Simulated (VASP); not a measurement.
Here is a VASP 6.6.1 calculation.

INCAR

```
SYSTEM = BAs
PREC = Accurate
ENCUT = 500
EDIFF = 1E-6
ISMEAR = 0
SIGMA = 0.01
LREAL = .False.
LASPH = .True.
NELM = 120
ALGO = Normal
ISIF = 2
LWAVE = .False.
LCHARG = .False.
GGA = PS
NBANDS = 11
GGA_COMPAT = .False.
```

File KPOINTS:

```
Automatic mesh
0
Gamma
  6 6 6
  0 0 0
```

File POSCAR:

```
BAs
1.0
    0.0000000000      2.3918698977      2.3918698977
    2.3918698977      0.0000000000      2.3918698977
    2.3918698977      2.3918698977      0.0000000000
B As
1 1
Direct
    0.0000000000      0.0000000000      0.0000000000
    0.2500000000      0.2500000000      0.2500000000
```

Potentials or basis: VASP PAW PBE potentials, release 64 (B, As).

The run is started by

```console
$ cat potpaw_PBE.64/B/POTCAR potpaw_PBE.64/As/POTCAR > POTCAR
$ mpirun -np 1 vasp_std > vasp.out
```

(1) Predict the band gap on the k mesh.

(2) Estimate the pressure.

Answers

(1) 1.18 eV, indirect (least direct gap 3.23 eV).

(2) -0.5 GPa.

Caveat: the PAW data sets were made with another functional, which shifts forces and pressure a little.

Cost: the PBEsol single point behind this (2 atoms in its input) needed 4.8 s on one MPI rank of Intel Xeon Platinum 8375C (Ice Lake). The host was shared with other jobs, which can slow a run.
